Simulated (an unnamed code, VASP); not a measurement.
# Two plane-wave programs on Ba

POSCAR

```
Ba
1.0
    0.0000000000      3.2326700000      3.2165066500
    3.2326700000      0.0000000000      3.2165066500
    3.2326700000      3.2326700000      0.0000000000
Ba
1
Direct
    0.0000000000      0.0000000000      0.0000000000
```

Contents of INCAR.step1:

```
PREC = Accurate
ENCUT = 520
ISMEAR = -1
SIGMA = 0.05
LREAL = False
LASPH = True
NELM = 80
NBANDS = 11
GGA = PE
ALGO = Normal
EDIFF = 1E-4
LWAVE = True
LCHARG = False
```

INCAR.step2

```
PREC = Accurate
ENCUT = 520
EDIFF = 1E-6
ISMEAR = -1
SIGMA = 0.05
LREAL = False
LASPH = True
NELM = 80
ALGO = Normal
ISIF = 2
LWAVE = False
LCHARG = True
METAGGA = R2SCAN
LMIXTAU = True
LELF = True
LVHAR = True
NBANDS = 11
ISTART = 1
```

File KPOINTS:

```
Automatic mesh
0
Gamma
  9 9 9
```

Input for the unnamed code:

```yaml
crystal:
  lattice:
    - [0.0, 3.23267, 3.2165066500000004]
    - [3.23267, 0.0, 3.2165066500000004]
    - [3.23267, 3.23267, 0.0]
  atoms:
    - { symbol: Ba, position: [0.0, 0.0, 0.0] }
basis:
  ecutwfc: 625.861883657724
kpoints:
  mp_grid:
    grid: [9, 9, 9]
hamiltonian:
  xc: r2scan
scf:
  convergence:
    dr2_threshold: 1.0e-10
  occupations:
    method: fermi_dirac
    width: 0.05
output:
  stress: true
```

Alike in both runs: task single point; functional r2SCAN; k mesh 9 × 9 × 9; occupations fermi-dirac, width 0.05 eV; no spin polarisation.

|  | VASP | unnamed code |
| --- | --- | --- |
| version | VASP 6.6.1 | unnamed code |
| potentials or method | VASP PAW PBE potentials, release 64 (Ba_sv), cutoff 520 eV | plane waves, PAW |
| valence electrons in the cell | 10 | 10 |

|  | VASP | unnamed code | unnamed code less VASP |
| --- | --- | --- | --- |
| pressure (GPa) | 0.0 | -0.1 | -0.04 |

VASP's potentials were made for PBE, not for r2SCAN. With one functional, cell and mesh, what is left measures potentials, basis and numerics.

Spin-orbit coupling is off throughout.

Time and hardware:

|  | unnamed code | VASP |
| --- | --- | --- |
| wall time | 12 s | not given |
| run on | 1 thread | 1 core |
| processor | Arm Neoverse V1 | Intel Xeon Platinum 8488C (Sapphire Rapids) |
| launch command | not recorded | `mpirun -np 1 vasp_std > vasp.out` |

Each run was timed once on a shared host, so it is rough. A time includes anything else that the run computed. The unnamed code was a development build. These times show the scale of the cost.
